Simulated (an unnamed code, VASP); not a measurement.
# Two plane-wave programs on NbAs

```
CELL_PARAMETERS angstrom
3.20243 0.00000 0.00000
-1.60122 2.77339 0.00000
0.00000 0.00000 4.73661
ATOMIC_POSITIONS crystal
Nb 0.00000 0.00000 0.00000
As 0.33333 0.66667 0.50000
```

Change from the starting cell: species swapped into the LiPd type (P-6m2, No. 187).

Alike in both runs: task relaxation of cell and atoms; functional PBE; k mesh 7 × 7 × 4; occupations gaussian, width 0.2 eV; no spin polarisation.

```csv
,VASP,unnamed code
version,VASP 6.6.1,unnamed code
potentials or method,"VASP PAW PBE potentials, release 64 (Nb_sv, As), cutoff 500 eV","scalar-relativistic, plane waves, PAW"
valence electrons in the cell,18,28
```

VASP gave:

```
gap on the k mesh at the Fermi level, each at its own relaxed structure (eV) : none
relaxed volume (Å³/atom)                                                     : 17.75
relaxed cell length with the largest relative difference (Å)                 : 3.432
```

Problem. What did the unnamed code give for the same quantities?

Solution. gap on the k mesh at the Fermi level, each at its own relaxed structure (eV): none; relaxed volume (Å³/atom): 17.78; relaxed cell length with the largest relative difference (Å): 3.434.

A gap of «none» marks a metal or a gap that the smearing closes. VASP's potentials hold 18 valence electrons a cell and the unnamed code's 28, so a difference there can come from the potentials and not from the codes.

Noted on VASP's run: the volume moved by over 15 %.

Run times:

- unnamed code: 6.1 s of wall time on 1 thread of an AMD EPYC 9R45 (Zen 5), started by `dft run input.yaml --threads 1 --pin off --max-ram 2560MiB --backend cpu --events-out ev --progress --plain --runs-dir out`.

Each run was timed once on a shared host, so it is rough. The unnamed code's time covers its whole relaxation, of 9 steps. The unnamed code was a development build. These times show the scale of the cost.
